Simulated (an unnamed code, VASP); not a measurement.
# Pt: VASP beside the unnamed code

Contents of INCAR:

```
PREC     = Accurate       # precision mode
ENCUT    = 520            # plane-wave cutoff, eV
EDIFF    = 1E-7           # SCF threshold, eV
ISMEAR   = 0              # smearing method
SIGMA    = 0.15           # smearing width, eV
LREAL    = False          # projectors in reciprocal space
LASPH    = True           # aspherical terms in the spheres
NELM     = 60             # most SCF steps
ALGO     = Fast           # electronic algorithm
ISIF     = 2              # what is computed and relaxed
LWAVE    = False          # write WAVECAR
LCHARG   = False          # write CHGCAR
GGA      = PS             # functional
NBANDS   = 17             # bands
```

KPOINTS

```
regular mesh
0
Gamma
  24 24 14
```

POSCAR

```
Pt
1.0
    2.8341764045      0.0000000000      0.0000000000
   -1.4170882022      2.2656634755      0.0000000000
    0.0000000000      0.0000000000      4.7068056347
Pt
2
Direct
    0.6666666667      0.3333333333      0.7500000000
    0.3333333333      0.6666666667      0.2500000000
```

Input for the unnamed code:

```yaml
crystal:
  lattice:
    - [2.8341764045, 0.0, 0.0]
    - [-1.4170882022, 2.2656634755, 0.0]
    - [0.0, 0.0, 4.7068056347]
  atoms:
    - { symbol: Pt, position: [0.6666666667, 0.3333333333, 0.75] }
    - { symbol: Pt, position: [0.3333333333, 0.6666666667, 0.25] }
basis:
  ecutwfc: 420
kpoints:
  mp_grid: { grid: [24, 24, 14] }
hamiltonian:
  xc: pbesol
scf:
  occupations: { method: gaussian, width: 0.15 }
output:
  forces: true
  stress: true
  eigenvalues: true
```

Change from the starting cell: strain +0.0400 x Voigt [1, -1, 0, 0, 0, 0], atoms carried along.

Alike in both runs: task single point; functional PBEsol; k mesh 24 × 24 × 14; occupations gaussian, width 0.15 eV; no spin polarisation.

|  | VASP | unnamed code |
| --- | --- | --- |
| version | VASP 6.6.1 | unnamed code |
| potentials or method | VASP PAW PBE potentials, release 64 (Pt) | scalar-relativistic, plane waves, PAW |
| plane-wave cutoff (eV) | 520 | 420 |
| valence electrons in the cell | 20 | 36 |

|  | VASP | unnamed code | unnamed code less VASP |
| --- | --- | --- | --- |
| gap on the k mesh at the Fermi level (eV) | none | none | - |
| pressure (GPa) | 1.6 | 2.0 | +0.41 |
| traceless stress, the component that is largest in VASP (GPa) | 9.68 | 9.70 | +0.018 |
| rms of the force components (eV/Å) | 0.043 | 0.043 | 0.0000 |

VASP's potentials were made for PBE, not for PBEsol. Atom by atom the forces differ by 0.000 eV/Å (rms over components). A gap of «none» marks a metal or a gap that the smearing closes. With one functional, cell and mesh, what is left measures potentials, basis and numerics. VASP's potentials hold 20 valence electrons a cell and the unnamed code's 36, so a difference there can come from the potentials and not from the codes.

Spin-orbit coupling is off throughout.

How long it took:

|  | VASP | unnamed code |
| --- | --- | --- |
| wall time | not given | 55 s |
| run on | 1 core | 1 thread |
| processor | AMD EPYC 9R45 (Zen 5) | Arm Neoverse N1 |
| launch command | `mpirun -np 1 vasp_std > vasp.out` | `dft run input.yaml --threads 1 --pin off --max-ram 2560MiB --backend cpu --events-out ev --progress --plain --runs-dir out` |

Each run was timed once on a host shared with other jobs, which can slow it. A time includes anything else that the run computed. The unnamed code was a development build.
